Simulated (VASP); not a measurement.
Here is a VASP 6.6.1 calculation.

INCAR

```
PREC = Accurate
ENCUT = 520
EDIFF = 1E-7
ISMEAR = 0
SIGMA = 0.15
LREAL = False
LASPH = True
NELM = 80
ALGO = Fast
ISIF = 2
LWAVE = False
LCHARG = False
GGA = CA
NBANDS = 66
```

File KPOINTS:

```
regular mesh
0
Gamma
  9 9 9
```

The input POSCAR:

```
Ge
1.0
    4.6361000000      2.6766535830      1.9360574366
   -4.6361000000      2.6766535830      1.9360574366
    0.0000000000     -5.3533071660      1.9360574366
Ge
8
Direct
    0.7160372198      0.7160372198      0.7160372198
    0.2839627802      0.2839627802      0.2839627802
    0.0289443365      0.7253625346      0.5322921793
    0.5322921793      0.0289443365      0.7253625346
    0.7253625346      0.5322921793      0.0289443365
    0.9710556635      0.2746374654      0.4677078207
    0.4677078207      0.9710556635      0.2746374654
    0.2746374654      0.4677078207      0.9710556635
```

Potentials or basis: VASP PAW LDA potentials, release 64 (Ge_d).

The run is started by

```console
$ cat potpaw_LDA.64/Ge_d/POTCAR > POTCAR
$ mpirun -np 1 vasp_std > vasp.out
```

Problem. Predict the largest force.

Solution. 0.717 eV/Å.

Problem. Predict the band gap on the k mesh.

Solution. Zero (bands 56 and 57 overlap by 0.60 eV).

Problem. Estimate the pressure.

Solution. 10.8 GPa.

Forces in eV/Å, atoms in the order of the input:
```
Ge   0.000  0.000 -0.260
Ge   0.000  0.000  0.260
Ge  -0.210  0.608  0.316
Ge  -0.421 -0.486  0.316
Ge   0.632 -0.122  0.316
Ge   0.210 -0.608 -0.316
Ge   0.421  0.486 -0.316
Ge  -0.632  0.122 -0.316
```

Caveat: the stress differs along the axes, from 4 to 14 GPa; semilocal functionals underestimate gaps, and a narrow one can read as zero.

Run time: the LDA single point behind this (8 atoms in its input) needed 35 min on one MPI rank of virtual AMD Turin. The host was shared with other jobs, which can slow a run.
